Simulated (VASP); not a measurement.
A run of VASP 6.6.1 is set up as follows.

File INCAR:

```
  ALGO = Normal
  DIPOL = 0.5 0.5 0.500
  EDIFF = 1E-6
  ENCUT = 520
  GGA = PE
  GGA_COMPAT = F
  IDIPOL = 3
  ISIF = 2
  ISMEAR = 0
  LASPH = T
  LCHARG = F
  LDIPOL = T
  LREAL = F
  LWAVE = F
  NBANDS = 11
  NELM = 120
  NELMDL = -8
  PREC = Accurate
  SIGMA = 0.02
```

Contents of KPOINTS:

```
k-points
0
Gamma
  9 9 1
```

Contents of POSCAR:

```
MgO
1.0
    3.4340000000      0.0000000000      0.0000000000
   -1.7170000000      2.9739312366      0.0000000000
    0.0000000000      0.0000000000     28.0000000000
Mg O
1 1
Direct
    0.3333333333      0.6666666667      0.5127500000
    0.6666666667      0.3333333333      0.4872500000
```

Potentials or basis: VASP PAW PBE potentials, release 64 (Mg, O).

Run with:

```console
$ cat potpaw_PBE.64/Mg/POTCAR potpaw_PBE.64/O/POTCAR > POTCAR
$ mpirun -np 1 vasp_std > vasp.out
```

**Question.** Predict the band gap on the k mesh.

**Answer.** 1.25 eV.

**Question.** Predict the largest force.

**Answer.** 3.464 eV/Å.

Forces in eV/Å, atoms in the order of the input:
```
Mg   0.000  0.000 -3.464
O    0.000  0.000  3.464
```

Cost: the PBE single point behind this (2 atoms in its input) took 63 s of wall time on one MPI rank of Intel Xeon 8481C. The host was shared with other jobs, which can slow a run.
